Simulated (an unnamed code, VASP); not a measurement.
WC in VASP and in the unnamed code

```
W C
1.0
     2.95851    0.00000    0.00000
    -1.47926    2.56215    0.00000
     0.00000    0.00000    2.82900
W C
1 1
Direct
  0.00000 0.00000 0.00000
  0.66667 0.33333 0.50000
```

Change from the starting cell: equal xx and yy strain of +2 %, PAW files.

Alike in both runs: task electric field gradients; functional PBEsol; k mesh 13 × 13 × 12; occupations fermi-dirac, width 0.05 eV; no spin polarisation.

|  | VASP | unnamed code |
| --- | --- | --- |
| version | VASP 6.6.1 | unnamed code |
| potentials or method | VASP PAW PBE potentials, release 64 (W_sv, C_h) | PAW with the unnamed code's default frozen-core files, scalar-relativistic |
| plane-wave cutoff (eV) | 1000 | 420 |
| valence electrons in the cell | 18 | 18 |

The unnamed code gave:

```
size of Vzz on the site where it differs most (V/Å²) : 169.4
```

Question: What did VASP give for the same quantities?

Answer: Size of Vzz on the site where it differs most (V/Å²): 170.7.

VASP's potentials were made for PBE, not for PBEsol.

Spin-orbit coupling is off throughout.

Cost of the runs:

|  | VASP | unnamed code |
| --- | --- | --- |
| wall time | not given | 4.6 s |
| run on | 1 core | 1 thread |
| processor | AMD EPYC 7R43 (Zen 3) | Arm Neoverse V2 |
| launch command | `mpirun -np 1 vasp_std > vasp.out` | `dft run input.yaml --threads 1 --pin off --max-ram 3072MiB --backend cpu --events-out ev --progress --plain --runs-dir out` |

Each time is that of a single run on a host shared with other jobs, which can slow it. A run may also have computed things that aren't shown. The unnamed code was a development build. These times show the scale of the cost.
